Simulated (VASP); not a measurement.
# PbSe (Cmcm) in VASP: notebook

The runs below take PbSe through single point, with LDA.

All numbers are computed with VASP 6.6.1; they aren't measurements. Logs are shortened: lines on timing, memory, paths and dates and some standing lists are left out, and cuts for length are marked.

## 1. The cell of the first run

It takes space group Cmcm (No. 63, orthorhombic). The conventional cell has a = 4.267 Å, b = 12.391 Å, c = 4.450 Å, α = 90.00°, β = 90.00°, γ = 90.00°. Pb (site symmetry m2m) has 5 Se at 2.84 to 3.08 Å within 3.7 Å. Se (site symmetry m2m) has 5 Pb at 2.84 to 3.08 Å within 3.7 Å.

## 2. Single point, LDA (strain -0.0100 x Voigt [1, -1, 0, 0, 0, 0])

File INCAR:

```
SYSTEM = PbSe
PREC = Accurate
ENCUT = 520
EDIFF = 1E-7
ISMEAR = 0
SIGMA = 0.05
LREAL = .FALSE.
LASPH = .TRUE.
NELM = 60
ALGO = Normal
ISIF = 2
LWAVE = .FALSE.
LCHARG = .FALSE.
NBANDS = 28
```

File KPOINTS:

```
Automatic mesh
0
G
  8 8 6
  0 0 0
```

File POSCAR:

```
PbSe
1.0
    2.1333278241     -6.1952868235      0.0000000000
    2.1333278241      6.1952868235      0.0000000000
    0.0000000000      0.0000000000      4.4504935700
Pb Se
2 2
Direct
    0.6317607300      0.3682392700      0.7500000000
    0.3682392700      0.6317607300      0.2500000000
    0.8612899600      0.1387100400      0.7500000000
    0.1387100400      0.8612899600      0.2500000000
```

Potentials or basis: VASP PAW LDA potentials, release 64 (Pb_d, Se).

Run with:

```sh
$ cat potpaw_LDA.64/Pb_d/POTCAR potpaw_LDA.64/Se/POTCAR > POTCAR
$ mpirun -np 1 vasp_std > vasp.out
```

OUTCAR:

```text
SYSTEM = PbSe
   PREC = Accurate
   ENCUT = 520
   EDIFF = 1E-7
   ISMEAR = 0
   LREAL = .FALSE.
   LASPH = .TRUE.
   NELM = 60
   ISIF = 2

 ion  position               nearest neighbor table
   1  0.632  0.368  0.750-   3 2.84   4 3.08   4 3.08   4 3.08   4 3.08   2 3.95   2 3.95
   2  0.368  0.632  0.250-   4 2.84   3 3.08   3 3.08   3 3.08   3 3.08   1 3.95   1 3.95
   3  0.861  0.139  0.750-   1 2.84   2 3.08   2 3.08   2 3.08   2 3.08
   4  0.139  0.861  0.250-   2 2.84   1 3.08   1 3.08   1 3.08   1 3.08

  LATTYP: Found a base centered orthorhombic cell.
 ALAT       =     4.2666556482
 B/A-ratio  =     2.9040481981
 C/A-ratio  =     1.0430871242

  Lattice vectors:

 A1 = (   2.1333278241,  -6.1952868235,   0.0000000000)
 A2 = (   2.1333278241,   6.1952868235,   0.0000000000)
 A3 = (   0.0000000000,   0.0000000000,   4.4504935700)

Analysis of symmetry for initial positions (statically):
=====================================================================
 Subroutine PRICEL returns:
 Original cell was already a primitive cell.

 Routine SETGRP: Setting up the symmetry group for a
 base centered orthorhombic supercell.

 Subroutine GETGRP returns: Found  8 space group operations
 (whereof  4 operations were pure point group operations)
 out of a pool of  8 trial point group operations.

The static configuration has the point symmetry C_2h.
 The point group associated with its full space group is D_2h.

Analysis of symmetry for dynamics (positions and initial velocities):
=====================================================================
 Subroutine PRICEL returns:
 Original cell was already a primitive cell.

 Routine SETGRP: Setting up the symmetry group for a
 base centered orthorhombic supercell.

 Subroutine GETGRP returns: Found  8 space group operations
 (whereof  4 operations were pure point group operations)
 out of a pool of  8 trial point group operations.

The dynamic configuration has the point symmetry C_2h.
 The point group associated with its full space group is D_2h.

 Subroutine INISYM returns: Found  8 space group operations
 (whereof  4 operations are pure point group operations),
 and found     1 'primitive' translations

----------------------------------------------------------------------------------------

                                     Primitive cell

  volume of cell :     117.6406

  direct lattice vectors                    reciprocal lattice vectors
     2.133327824 -6.195286824  0.000000000     0.234375605 -0.080706514  0.000000000
     2.133327824  6.195286824  0.000000000     0.234375605  0.080706514  0.000000000
     0.000000000  0.000000000  4.450493570     0.000000000  0.000000000  0.224694179

  length of vectors
     6.552302376  6.552302376  4.450493570     0.247881959  0.247881959  0.224694179

  position of ions in fractional coordinates (direct lattice)
     0.631760730  0.368239270  0.750000000
     0.368239270  0.631760730  0.250000000
     0.861289960  0.138710040  0.750000000
     0.138710040  0.861289960  0.250000000

  ion indices of the primitive-cell ions
   primitive index   ion index
                 1           1
                 2           2
                 3           3
                 4           4

----------------------------------------------------------------------------------------

 KPOINTS: Automatic mesh

Automatic generation of k-mesh.
 Grid dimensions read from file:
 generate k-points for:    8    8    6

 Generating k-lattice:

  Cartesian coordinates                     Fractional coordinates (reciprocal lattice)
     0.029296951 -0.010088314  0.000000000     0.125000000  0.000000000  0.000000000
     0.029296951  0.010088314  0.000000000     0.000000000  0.125000000  0.000000000
     0.000000000  0.000000000  0.037449030     0.000000000  0.000000000  0.166666667

  Length of vectors
     0.030985245  0.030985245  0.037449030

  Shift w.r.t. Gamma in fractional coordinates (k-lattice)
     0.000000000  0.000000000  0.000000000

 Subroutine IBZKPT returns following result:
 ===========================================

 Found     84 irreducible k-points:

 Following reciprocal coordinates:
            Coordinates               Weight
  0.000000  0.000000  0.000000      1.000000
  0.125000 -0.000000  0.000000      4.000000
  0.250000 -0.000000  0.000000      4.000000
  0.375000 -0.000000  0.000000      4.000000
  0.500000 -0.000000  0.000000      2.000000
  0.125000  0.125000  0.000000      2.000000
[... 16 lines left out ...]
  0.125000 -0.000000  0.166667      8.000000
  0.250000 -0.000000  0.166667      8.000000
 [... further k-points ...]
   k-points           NKPTS =     84   k-points in BZ     NKDIM =     84   number of bands    NBANDS=     28
   number of dos      NEDOS =    301   number of ions     NIONS =      4
   total plane-waves  NPLWV =  90000
   dimension x,y,z NGX =    50 NGY =   50 NGZ =   36
   dimension x,y,z NGXF=   100 NGYF=  100 NGZF=   72
   ions per type =               2   2
   NGX,Y,Z   is equivalent  to a cutoff of  12.69, 12.69, 13.45 a.u.
   NGXF,Y,Z  is equivalent  to a cutoff of  25.37, 25.37, 26.90 a.u.
 SYSTEM =  PbSe
   PREC   = accura    normal or accurate (medium, high low for compatibility)
   ISTART =      0    job   : 0-new  1-cont  2-samecut
   ICHARG =      2    charge: 1-file 2-atom 10-const
   ISPIN  =      1    spin polarized calculation?
   LNONCOLLINEAR =      F non collinear calculations
   LSORBIT =      F    spin-orbit coupling
   LASPH  =      T    aspherical Exc in radial PAW
   ENCUT  =  520.0 eV  38.22 Ry    6.18 a.u.  12.18 12.18  8.27*2*pi/ulx,y,z
   NELM   =     60;   NELMIN=  2; NELMDL= -5     # of ELM steps
   EDIFF  = 0.1E-06   stopping-criterion for ELM
   LREAL  =      F    real-space projection
   EDIFFG = 0.1E-05   stopping-criterion for IOM
   NSW    =      0    number of steps for IOM
   IBRION =     -1    ionic relax: 0-MD 1-quasi-New 2-CG
   NFREE  =      0    steps in history (QN), initial steepest desc. (CG)
   ISIF   =      2    stress and relaxation
   ISYM   =      2    0-nonsym 1-usesym 2-fastsym
   POTIM  = 0.5000    time-step for ionic-motion
   TEBEG  =    0.0;   TEEND  =   0.0 temperature during run
   PSTRESS=    0.0 pullay stress
   NELECT =      40.0000    total number of electrons
   NUPDOWN=      -1.0000    fix difference up-down
   EMIN   =  10.00;   EMAX   =-10.00  energy-range for DOS
   EFERMI =   0.00;   METHOD = LEGACY
   ISMEAR =     0;   SIGMA  =   0.05  broadening in eV -4-tet -1-fermi 0-gaus
   EFERMI_NEDOS =   21; number of points for ismear=-14 and -15
   IALGO  =     38    algorithm
   IMIX   =      4    mixing-type and parameters
     AMIX     =   0.40;   BMIX     =  1.00
     AMIX_MAG =   1.60;   BMIX_MAG =  1.00
  volume/ion in A,a.u.               =      29.41       198.47
  Fermi-wavevector in a.u.,A,eV,Ry     =   1.142639  2.159275 17.764096  1.305624
  Thomas-Fermi vector in A             =   2.279336
   LORBIT       =      0    0 simple, 1 ext, 2 COOP (PROOUT), +10 PAW based schemes
   GGA     = CA    functional components
   LHFCALC =     F    Hartree Fock is set to
   AEXX    =    0.0000 exact exchange contribution
   IVDW    =     0    specifies the selected vdW correction
   LEPSILON=     F    determine dielectric tensor
   LRPA    =     F    only Hartree local field effects (RPA)
 non-spin polarized calculation
 Gauss-broadening in eV      SIGMA  =   0.05
  energy-cutoff  :      520.00
  volume of cell :      117.64
 maximum number of plane-waves:      3188
 NGX is ok and might be reduce to    50

 number of electron      39.9999997 magnetization

 Free energy of the ion-electron system (eV)
  ---------------------------------------------------
  ext. energy  EPLUGINS =         0.00000000
  ---------------------------------------------------
  free energy    TOTEN  =       -18.63587835 eV

  energy without entropy =      -18.63587835  energy(sigma->0) =      -18.63587835

 E-fermi :   4.3727     XC(G=0):  -9.7399

 val. band max:        4.1540776835   @ k =   0.0000   0.0000   0.5000
 cond. band min:       5.0011678251   @ k =   0.3750   0.3750   0.0000
 fundamental gap:      0.8470901416
 Fermi energy:         4.3727025974

 k-point     1 :       0.0000    0.0000    0.0000
  band No.  band energies     occupation
      1     -12.3096      2.00000
      2     -12.2247      2.00000
      3     -12.2139      2.00000
      4     -12.2114      2.00000
      5     -12.1920      2.00000
      6     -12.1875      2.00000
[... 20 lines left out ...]
     27       9.6127      0.00000
     28      10.8945      0.00000

 k-point     2 :       0.1250   -0.0000    0.0000
  band No.  band energies     occupation
      1     -12.3014      2.00000
      2     -12.2208      2.00000
      3     -12.2133      2.00000
      4     -12.2058      2.00000
      5     -12.1962      2.00000
      6     -12.1880      2.00000
[... 20 lines left out ...]
     27       9.7440      0.00000
     28      11.0511      0.00000

 k-point     3 :       0.2500   -0.0000    0.0000
  band No.  band energies     occupation
      1     -12.2807      2.00000
      2     -12.2151      2.00000
      3     -12.2141      2.00000
      4     -12.2061      2.00000
      5     -12.1943      2.00000
      6     -12.1899      2.00000
[... 20 lines left out ...]
     27      10.7304      0.00000
     28      11.5140      0.00000

 k-point     4 :       0.3750   -0.0000    0.0000
  band No.  band energies     occupation
      1     -12.2556      2.00000
      2     -12.2188      2.00000
      3     -12.2186      2.00000
      4     -12.2161      2.00000
      5     -12.1935      2.00000
      6     -12.1882      2.00000
[... 578 lines left out ...]
     27       9.6073      0.00000
     28      11.4324      0.00000

 k-point    23 :       0.1250   -0.0000    0.1667
  band No.  band energies     occupation
      1     -12.2909      2.00000
      2     -12.2230      2.00000
      3     -12.2133      2.00000
      4     -12.2043      2.00000
      5     -12.2008      2.00000
      6     -12.1942      2.00000
[... 20 lines left out ...]
     27      10.4852      0.00000
     28      11.5524      0.00000

 k-point    24 :       0.2500   -0.0000    0.1667
  band No.  band energies     occupation
      1     -12.2784      2.00000
      2     -12.2269      2.00000
      3     -12.2156      2.00000
      4     -12.2065      2.00000
      5     -12.1998      2.00000
      6     -12.1828      2.00000
[... 20 lines left out ...]
     27      11.1414      0.00000
     28      11.5451      0.00000

 [... further k-points ...]
[... 5 lines left out ...]
  --------------------------------------------------------------------------------------
  -------------------------------------------------------------------------------------
  Total       -1.9210252     -2.6307666     -2.3117277      0.0000000     -0.0000000      0.0000000
  in kB      -26.1629343    -35.8290845    -31.4840124      0.0000000     -0.0000000      0.0000000
  external PRESSURE =     -31.1586770 kB  Pullay stress =       0.0000000 kB

 VOLUME and BASIS-vectors are now :
 -----------------------------------------------------------------------------
  energy-cutoff  :      520.00
  volume of cell :      117.64
      direct lattice vectors                 reciprocal lattice vectors
     2.133327824 -6.195286824  0.000000000     0.234375605 -0.080706514  0.000000000
     2.133327824  6.195286824  0.000000000     0.234375605  0.080706514  0.000000000
     0.000000000  0.000000000  4.450493570     0.000000000  0.000000000  0.224694179

 POSITION                                       TOTAL-FORCE (eV/Angst)
 -----------------------------------------------------------------------------------
      2.13333     -1.63259      3.33787         0.000000     -0.149650     -0.000000
      2.13333      1.63259      1.11262         0.000000      0.149650      0.000000
      2.13333     -4.47659      3.33787         0.000000      0.083520     -0.000000
      2.13333      4.47659      1.11262         0.000000     -0.083520      0.000000
 -----------------------------------------------------------------------------------
    total drift:                                0.000000     -0.000000     -0.000000

  FREE ENERGIE OF THE ION-ELECTRON SYSTEM (eV)
  ---------------------------------------------------
  free  energy   TOTEN  =       -18.6358783458 eV

  energy  without entropy=      -18.6358783458  energy(sigma->0) =      -18.63587835
```

It took 5.3 min on 1 thread of Oxide Virtual Turin-like, shared host; peak memory 0.35 GiB.

Results:

| Item | Value |
| --- | --- |
| Free energy | -18.6359 eV |
| Pressure | -3.1 GPa |
| Largest force | 0.150 eV/Å |
| Band gap on the k mesh | 0.85 eV (least direct gap 1.06 eV) |

Forces in eV/Å, atoms in the order of the input:
```
Pb   0.000 -0.150  0.000
Pb   0.000  0.150  0.000
Se   0.000  0.084  0.000
Se   0.000 -0.084  0.000
```

Caveat: the cell differs from its parent crystal (strain -0.0100 x Voigt [1, -1, 0, 0, 0, 0]); the cell stands under tension; spin-orbit coupling is left out, which moves the levels of the heavy elements.

## 3. Single point, LDA (strain +0.0050 x Voigt [1, -1, 0, 0, 0, 0])

File INCAR:

```
SYSTEM = PbSe
  ALGO = Normal
  EDIFF = 1E-6
  ENCUT = 520
  ISIF = 2
  ISMEAR = 0
  LASPH = .TRUE.
  LCHARG = .FALSE.
  LREAL = .FALSE.
  LWAVE = .FALSE.
  NBANDS = 28
  NELM = 60
  PREC = Accurate
  SIGMA = 0.05
```

File KPOINTS:

```
k-points
0
G
  8 8 6
  0 0 0
```

Edit POSCAR of step 2 so:

```diff
@@ -2,4 +2,4 @@
 1.0
-    2.1333278241     -6.1952868235      0.0000000000
-    2.1333278241      6.1952868235      0.0000000000
+    2.1656509730     -6.1032776132      0.0000000000
+    2.1656509730      6.1032776132      0.0000000000
     0.0000000000      0.0000000000      4.4504935700
```

Potentials or basis: VASP PAW LDA potentials, release 64 (Pb_d, Se).

Run with:

```sh
$ cat potpaw_LDA.64/Pb_d/POTCAR potpaw_LDA.64/Se/POTCAR > POTCAR
$ mpirun -np 1 vasp_std > vasp.out
```

OUTCAR:

```text
SYSTEM = PbSe
   EDIFF = 1E-6
   ENCUT = 520
   ISIF = 2
   ISMEAR = 0
   LASPH = .TRUE.
   LREAL = .FALSE.
   NELM = 60
   PREC = Accurate

 ion  position               nearest neighbor table
   1  0.632  0.368  0.750-   3 2.80   4 3.11   4 3.11   4 3.11   4 3.11   2 3.91   2 3.91
   2  0.368  0.632  0.250-   4 2.80   3 3.11   3 3.11   3 3.11   3 3.11   1 3.91   1 3.91
   3  0.861  0.139  0.750-   1 2.80   2 3.11   2 3.11   2 3.11   2 3.11
   4  0.139  0.861  0.250-   2 2.80   1 3.11   1 3.11   1 3.11   1 3.11

  LATTYP: Found a base centered orthorhombic cell.
 ALAT       =     4.3313019460
 B/A-ratio  =     2.8182184892
 C/A-ratio  =     1.0275186596
[... 945 lines left out ...]
  -------------------------------------------------------------------------------------
  Total       -2.6100063     -1.7626519     -2.6110498      0.0000000      0.0000000      0.0000000
  in kB      -35.5436790    -24.0042075    -35.5578899      0.0000000      0.0000000      0.0000000
  external PRESSURE =     -31.7019255 kB  Pullay stress =       0.0000000 kB

 VOLUME and BASIS-vectors are now :
 -----------------------------------------------------------------------------
  energy-cutoff  :      520.00
  volume of cell :      117.65
      direct lattice vectors                 reciprocal lattice vectors
     2.165650973 -6.103277613  0.000000000     0.230877462 -0.081923195  0.000000000
     2.165650973  6.103277613  0.000000000     0.230877462  0.081923195  0.000000000
     0.000000000  0.000000000  4.450493570     0.000000000  0.000000000  0.224694179

 POSITION                                       TOTAL-FORCE (eV/Angst)
 -----------------------------------------------------------------------------------
      2.16565     -1.60834      3.33787         0.000000     -0.036042      0.000000
      2.16565      1.60834      1.11262         0.000000      0.036042      0.000000
      2.16565     -4.41011      3.33787         0.000000     -0.025628     -0.000000
      2.16565      4.41011      1.11262         0.000000      0.025628      0.000000
 -----------------------------------------------------------------------------------
    total drift:                                0.000000     -0.000000     -0.000000

  FREE ENERGIE OF THE ION-ELECTRON SYSTEM (eV)
  ---------------------------------------------------
  free  energy   TOTEN  =       -18.6347679189 eV

  energy  without entropy=      -18.6347679189  energy(sigma->0) =      -18.63476792
```

Run time: 5.2 min. Hardware: 1 thread of Oxide Virtual Turin-like, shared host; peak memory 0.35 GiB.

What came out:

* Free energy: -18.6348 eV
* Pressure: -3.2 GPa
* Largest force: 0.036 eV/Å
* Band gap on the k mesh: 1.01 eV (least direct gap 1.07 eV)

Forces in eV/Å, atoms in the order of the input:
```
Pb   0.000 -0.036  0.000
Pb   0.000  0.036  0.000
Se   0.000 -0.026  0.000
Se   0.000  0.026  0.000
```

Levels at points of the mesh, in eV from the valence-band top:
```csv
k point,band 18,band 19,band 20,band 21,band 22,band 23
"(0.00, 0.00, 0.00)",-1.56,-1.24,-0.39,4.38,4.41,4.54
"(0.50, 0.00, 0.00)",-0.90,-0.49,-0.27,1.45,1.58,1.78
"(0.50, 0.50, 0.00)",-1.67,-1.08,-0.56,1.06,4.13,4.39
"(0.00, 0.00, 0.50)",-0.88,-0.08,-0.08,1.42,1.42,2.24
"(0.50, 0.00, 0.50)",-3.04,-1.26,-1.26,3.11,3.11,5.31
"(0.50, 0.50, 0.50)",-0.95,-0.47,-0.47,1.24,1.24,2.72
```

Caveat: the cell differs from its parent crystal (strain +0.0050 x Voigt [1, -1, 0, 0, 0, 0]); the cell stands under tension; spin-orbit coupling is left out, which moves the levels of the heavy elements.
